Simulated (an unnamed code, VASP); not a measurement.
# BaO: VASP beside the unnamed code

```
Ba O
1.0
     0.00000    2.75000    2.75000
     2.75000    0.00000    2.75000
     2.75000    2.75000    0.00000
Ba O
1 1
Direct
  0.00000 0.00000 0.00000
  0.50000 0.50000 0.50000
```

Alike in both runs: functional r2SCAN; k mesh 8 × 8 × 8; no spin polarisation.

|  | VASP | unnamed code |
| --- | --- | --- |
| version | VASP 6.6.1 | unnamed code |
| potentials or method | VASP PAW PBE potentials, release 64 (Ba_sv, O) | unnamed-code PAW |
| plane-wave cutoff (eV) | 660 | 500 |
| occupations | gaussian, width 0.01 eV | fixed |
| valence electrons in the cell | 16 | 16 |
| task | single point | band structure |

```csv
,VASP,unnamed code,unnamed code less VASP
gap on the k mesh at the Fermi level (eV),2.23,2.29,+0.062
least direct gap on the mesh (eV),2.23,2.29,+0.062
pressure (GPa),3.7,1.9,-1.74
```

VASP's potentials were made for PBE, not for r2SCAN.

Spin-orbit coupling is off throughout.

Time and hardware:

- unnamed code: 1.4 s of wall time on 2 threads of an AMD EPYC 7R13 (Zen 3), started by `dft run input.yaml --threads 2 --pin off --max-ram 18432MiB --backend cpu --events-out ev --progress --plain --runs-dir out`.

Each time is that of a single run on a shared host, so it is rough. A time includes anything else that the run computed. The unnamed code was a development build. These times show the scale of the cost.
